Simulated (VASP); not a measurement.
# WC (P-6m2) in VASP: single point with r2SCAN+rVV10

Aim: the single point of WC with r2SCAN+rVV10.

Program: VASP 6.6.1. These are calculated values, not measurements. Logs are shortened: lines on timing, memory, paths and dates and some standing lists are left out, and cuts for length are marked.

## (1) The cell of the first run

Symmetry: P-6m2, No. 187, hexagonal system. Conventional cell: a = 2.907 Å, b = 2.907 Å, c = 2.833 Å, α = 90.00°, β = 90.00°, γ = 120.00°. W (site symmetry -6m2) has 6 C at 2.20 Å and 8 W at 2.83 to 2.91 Å within 3.0 Å. Within 3.0 Å of C (site symmetry -6m2) lie 6 W at 2.20 Å and 8 C at 2.83 to 2.91 Å.

## (2) Single point, r2SCAN+rVV10

File POSCAR:

```
WC
1.0
    2.9068629653      0.0000000000      0.0000000000
   -1.4534314827      2.5174171733      0.0000000000
    0.0000000000      0.0000000000      2.8334741838
W C
1 1
Direct
    0.0000000000      0.0000000000      0.0000000000
    0.3333333333      0.6666666667      0.5000000000
```

File INCAR.step1:

```
SYSTEM = WC
ALGO = Normal
EDIFF = 1E-5
ENCUT = 660
GGA = PE
GGA_COMPAT = .FALSE.
ISMEAR = 0
LASPH = .TRUE.
LCHARG = .FALSE.
LREAL = .FALSE.
LWAVE = .TRUE.
NBANDS = 16
NELM = 120
PREC = Accurate
SIGMA = 0.1
```

File INCAR.step2:

```
SYSTEM = WC
ALGO = Normal
BPARAM = 11.95
CPARAM = 0.0093
EDIFF = 1E-6
ENCUT = 660
GGA_COMPAT = .FALSE.
ISIF = 2
ISMEAR = 0
ISTART = 1
IVDW_NL = 2
LASPH = .TRUE.
LCHARG = .FALSE.
LMIXTAU = .TRUE.
LREAL = .FALSE.
LUSE_VDW = .TRUE.
LWAVE = .FALSE.
METAGGA = R2SCAN
NBANDS = 16
NELM = 120
PREC = Accurate
SIGMA = 0.1
```

File KPOINTS:

```
k-points
0
G
  18 18 14
  0 0 0
```

Potentials or basis: VASP PAW PBE potentials, release 64 (W_sv, C).

Command:

```sh
cat potpaw_PBE.64/W_sv/POTCAR potpaw_PBE.64/C/POTCAR > POTCAR
cp INCAR.step1 INCAR
mpirun -np 1 vasp_std > vasp.out
cp INCAR.step2 INCAR
mpirun -np 1 vasp_std > vasp.out
```

OUTCAR:

```text
SYSTEM = WC
   BPARAM = 11.95
   EDIFF = 1E-6
   ENCUT = 660
   ISIF = 2
   ISMEAR = 0
   ISTART = 1
   IVDW_NL = 2
   LASPH = .TRUE.
   LREAL = .FALSE.
   METAGGA = R2SCAN
   NELM = 120
   PREC = Accurate

 ion  position               nearest neighbor table
   1  0.000  0.000  0.000-   2 2.20   2 2.20   2 2.20   2 2.20   2 2.20   2 2.20
   2  0.333  0.667  0.500-   1 2.20   1 2.20   1 2.20   1 2.20   1 2.20   1 2.20

  LATTYP: Found a hexagonal cell.
 ALAT       =     2.9068629653
 C/A-ratio  =     0.9747532710

  Lattice vectors:

 A1 = (   2.9068629653,   0.0000000000,   0.0000000000)
 A2 = (  -1.4534314827,   2.5174171733,   0.0000000000)
 A3 = (   0.0000000000,   0.0000000000,   2.8334741838)

Analysis of symmetry for initial positions (statically):
=====================================================================
 Subroutine PRICEL returns:
 Original cell was already a primitive cell.

 Routine SETGRP: Setting up the symmetry group for a
 hexagonal supercell.

 Subroutine GETGRP returns: Found 12 space group operations
 (whereof 12 operations were pure point group operations)
 out of a pool of 24 trial point group operations.

The static configuration has the point symmetry D_3h.

Analysis of symmetry for dynamics (positions and initial velocities):
=====================================================================
 Subroutine PRICEL returns:
 Original cell was already a primitive cell.

 Routine SETGRP: Setting up the symmetry group for a
 hexagonal supercell.

 Subroutine GETGRP returns: Found 12 space group operations
 (whereof 12 operations were pure point group operations)
 out of a pool of 24 trial point group operations.

The dynamic configuration has the point symmetry D_3h.

 Subroutine INISYM returns: Found 12 space group operations
 (whereof 12 operations are pure point group operations),
 and found     1 'primitive' translations

----------------------------------------------------------------------------------------

                                     Primitive cell

  volume of cell :      20.7348

  direct lattice vectors                    reciprocal lattice vectors
     2.906862965  0.000000000  0.000000000     0.344013465  0.198616266  0.000000000
    -1.453431483  2.517417173  0.000000000     0.000000000  0.397232533  0.000000000
     0.000000000  0.000000000  2.833474184     0.000000000  0.000000000  0.352923632

  length of vectors
     2.906862965  2.906862965  2.833474184     0.397232533  0.397232533  0.352923632

  position of ions in fractional coordinates (direct lattice)
     0.000000000  0.000000000  0.000000000
     0.333333333  0.666666667  0.500000000

  ion indices of the primitive-cell ions
   primitive index   ion index
                 1           1
                 2           2

----------------------------------------------------------------------------------------

 KPOINTS: k-points

Automatic generation of k-mesh.
 Grid dimensions read from file:
 generate k-points for:   18   18   14

 Generating k-lattice:

  Cartesian coordinates                     Fractional coordinates (reciprocal lattice)
     0.019111859  0.011034237  0.000000000     0.055555556  0.000000000  0.000000000
     0.000000000  0.022068474  0.000000000     0.000000000  0.055555556  0.000000000
     0.000000000  0.000000000  0.025208831     0.000000000  0.000000000  0.071428571

  Length of vectors
     0.022068474  0.022068474  0.025208831

  Shift w.r.t. Gamma in fractional coordinates (k-lattice)
     0.000000000  0.000000000  0.000000000

 Subroutine IBZKPT returns following result:
 ===========================================

 Found    296 irreducible k-points:

 Following reciprocal coordinates:
            Coordinates               Weight
  0.000000  0.000000  0.000000      1.000000
  0.055556  0.000000  0.000000      6.000000
  0.111111  0.000000  0.000000      6.000000
  0.166667 -0.000000  0.000000      6.000000
  0.222222  0.000000  0.000000      6.000000
  0.277778  0.000000  0.000000      6.000000
[... 16 lines left out ...]
  0.333333  0.111111  0.000000     12.000000
  0.388889  0.111111  0.000000     12.000000
 [... further k-points ...]
   k-points           NKPTS =    296   k-points in BZ     NKDIM =    296   number of bands    NBANDS=     16
   number of dos      NEDOS =    301   number of ions     NIONS =      2
   total plane-waves  NPLWV =  13824
   dimension x,y,z NGX =    24 NGY =   24 NGZ =   24
   dimension x,y,z NGXF=    48 NGYF=   48 NGZF=   48
   ions per type =               1   1
   NGX,Y,Z   is equivalent  to a cutoff of  13.73, 13.73, 14.08 a.u.
   NGXF,Y,Z  is equivalent  to a cutoff of  27.45, 27.45, 28.16 a.u.
 SYSTEM =  WC
   PREC   = accura    normal or accurate (medium, high low for compatibility)
   ISTART =      1    job   : 0-new  1-cont  2-samecut
   ICHARG =      0    charge: 1-file 2-atom 10-const
   ISPIN  =      1    spin polarized calculation?
   LNONCOLLINEAR =      F non collinear calculations
   LSORBIT =      F    spin-orbit coupling
   LASPH  =      T    aspherical Exc in radial PAW
   ENCUT  =  660.0 eV  48.51 Ry    6.96 a.u.   6.09  6.09  5.94*2*pi/ulx,y,z
   NELM   =    120;   NELMIN=  2; NELMDL=  0     # of ELM steps
   EDIFF  = 0.1E-05   stopping-criterion for ELM
   LREAL  =      F    real-space projection
   EDIFFG = 0.1E-04   stopping-criterion for IOM
   NSW    =      0    number of steps for IOM
   IBRION =     -1    ionic relax: 0-MD 1-quasi-New 2-CG
   NFREE  =      0    steps in history (QN), initial steepest desc. (CG)
   ISIF   =      2    stress and relaxation
   ISYM   =      2    0-nonsym 1-usesym 2-fastsym
   POTIM  = 0.5000    time-step for ionic-motion
   TEBEG  =    0.0;   TEEND  =   0.0 temperature during run
   PSTRESS=    0.0 pullay stress
   NELECT =      18.0000    total number of electrons
   NUPDOWN=      -1.0000    fix difference up-down
   EMIN   =  10.00;   EMAX   =-10.00  energy-range for DOS
   EFERMI =   0.00;   METHOD = LEGACY
   ISMEAR =     0;   SIGMA  =   0.10  broadening in eV -4-tet -1-fermi 0-gaus
   EFERMI_NEDOS =   21; number of points for ismear=-14 and -15
   IALGO  =     38    algorithm
   IMIX   =      4    mixing-type and parameters
     AMIX     =   0.40;   BMIX     =  1.00
     AMIX_MAG =   1.60;   BMIX_MAG =  1.00
  volume/ion in A,a.u.               =      10.37        69.96
  Fermi-wavevector in a.u.,A,eV,Ry     =   1.561706  2.951197 33.183605  2.438926
  Thomas-Fermi vector in A             =   2.664732
   LORBIT       =      0    0 simple, 1 ext, 2 COOP (PROOUT), +10 PAW based schemes
   METAGGA = R2SCAN    functional components
   LHFCALC =     F    Hartree Fock is set to
   AEXX    =    0.0000 exact exchange contribution
   IVDW_NL    =     2    kernel type
   BPARAM     =11.9500
   IVDW    =     0    specifies the selected vdW correction
   LEPSILON=     F    determine dielectric tensor
   LRPA    =     F    only Hartree local field effects (RPA)
 non-spin polarized calculation
 Gauss-broadening in eV      SIGMA  =   0.10
  energy-cutoff  :      660.00
  volume of cell :       20.73
 maximum number of plane-waves:       819
   NGX = 13   NGY = 13   NGZ = 11

 number of electron      18.0000001 magnetization

 Free energy of the ion-electron system (eV)
  ---------------------------------------------------
  ext. energy  EPLUGINS =         0.00000000
  ---------------------------------------------------
  free energy    TOTEN  =       -61.38242707 eV

  energy without entropy =      -61.38102374  energy(sigma->0) =      -61.38172541

 E-fermi :  10.9515     XC(G=0): -14.9953

 val. band max:       10.9341435120   @ k =   0.0556   0.0000   0.2857
 cond. band min:      10.9594439239   @ k =   0.0556   0.0000   0.2143
 fundamental gap:      0.0253004119
 Fermi energy:        10.9514505986

 k-point     1 :       0.0000    0.0000    0.0000
  band No.  band energies     occupation
      1     -64.9570      2.00000
      2     -28.2627      2.00000
      3     -28.1589      2.00000
      4     -28.1589      2.00000
      5      -4.2874      2.00000
      6       6.4690      2.00000
[... 8 lines left out ...]
     15      26.2275      0.00000
     16      28.5430      0.00000

 k-point     2 :       0.0556    0.0000    0.0000
  band No.  band energies     occupation
      1     -64.9550      2.00000
      2     -28.2592      2.00000
      3     -28.1866      2.00000
      4     -28.1652      2.00000
      5      -4.2033      2.00000
      6       6.5039      2.00000
[... 8 lines left out ...]
     15      26.0189      0.00000
     16      28.7257      0.00000

 k-point     3 :       0.1111    0.0000    0.0000
  band No.  band energies     occupation
      1     -64.9493      2.00000
      2     -28.2656      2.00000
      3     -28.2490      2.00000
      4     -28.1830      2.00000
      5      -3.9575      2.00000
      6       6.4821      2.00000
[... 8 lines left out ...]
     15      25.6828      0.00000
     16      29.2518      0.00000

 k-point     4 :       0.1667   -0.0000    0.0000
  band No.  band energies     occupation
      1     -64.9406      2.00000
      2     -28.3850      2.00000
      3     -28.2333      2.00000
      4     -28.2102      2.00000
      5      -3.5697      2.00000
      6       6.0828      2.00000
[... 8 lines left out ...]
     15      25.5119      0.00000
     16      30.0624      0.00000
[... 324 lines left out ...]
 k-point    22 :       0.2778    0.1111    0.0000
  band No.  band energies     occupation
      1     -64.9050      2.00000
      2     -28.8130      2.00000
      3     -28.3631      2.00000
      4     -28.1687      2.00000
      5      -1.7352      2.00000
      6       4.3819      2.00000
[... 8 lines left out ...]
     15      27.0558      0.00000
     16      28.4286      0.00000

 k-point    23 :       0.3333    0.1111    0.0000
  band No.  band energies     occupation
      1     -64.8968      2.00000
      2     -28.9086      2.00000
      3     -28.3972      2.00000
      4     -28.1538      2.00000
      5      -1.2159      2.00000
      6       4.0260      2.00000
[... 8 lines left out ...]
     15      26.5205      0.00000
     16      28.7683      0.00000

 k-point    24 :       0.3889    0.1111    0.0000
  band No.  band energies     occupation
      1     -64.8914      2.00000
      2     -28.9703      2.00000
      3     -28.4194      2.00000
      4     -28.1440      2.00000
      5      -0.8399      2.00000
      6       3.7912      2.00000
[... 8 lines left out ...]
     15      25.6575      0.00000
     16      29.5040      0.00000

 [... further k-points ...]

------------------------ aborting loop because EDIFF is reached ----------------------------------------

  FORCE on cell =-STRESS in cart. coord.  units (eV):
  Direction    XX          YY          ZZ          XY          YZ          ZX
  --------------------------------------------------------------------------------------
  -------------------------------------------------------------------------------------
  Total        0.2731143      0.2731143      0.3109333     -0.0000000      0.0000000      0.0000000
  in kB       21.1035749     21.1035749     24.0258513     -0.0000000      0.0000000      0.0000000
  external PRESSURE =      22.0776670 kB  Pullay stress =       0.0000000 kB

 VOLUME and BASIS-vectors are now :
 -----------------------------------------------------------------------------
  energy-cutoff  :      660.00
  volume of cell :       20.73
      direct lattice vectors                 reciprocal lattice vectors
     2.906862965  0.000000000  0.000000000     0.344013465  0.198616266  0.000000000
    -1.453431483  2.517417173  0.000000000     0.000000000  0.397232533  0.000000000
     0.000000000  0.000000000  2.833474184     0.000000000  0.000000000  0.352923632

 POSITION                                       TOTAL-FORCE (eV/Angst)
 -----------------------------------------------------------------------------------
      0.00000      0.00000      0.00000         0.000000      0.000000      0.000000
     -0.00000      1.67828      1.41674        -0.000000      0.000000      0.000000
 -----------------------------------------------------------------------------------
    total drift:                               -0.000000      0.000000     -0.000000

  FREE ENERGIE OF THE ION-ELECTRON SYSTEM (eV)
  ---------------------------------------------------
  free  energy   TOTEN  =       -61.3824270652 eV

  energy  without entropy=      -61.3810237449  energy(sigma->0) =      -61.38172541
```

Wall time 4.3 min (1 thread of Intel Xeon 8481C, shared host); peak memory 0.33 GiB.

What came out:

```yaml
Free_energy: -61.3824 eV
Pressure: 2.2 GPa
Band_gap_on_the_k_mesh: zero (bands 9 and 10 overlap by 1.32 eV)
```

Stress tensor (GPa, compression positive):
```
2.11 0.00 0.00
0.00 2.11 0.00
0.00 0.00 2.40
```

Caveat: the PAW data sets were made with another functional, which shifts forces and pressure a little; spin-orbit coupling is left out, which moves the levels of the heavy elements.

The gap in the log of VASP goes by the Fermi energy; the results here count the filled bands.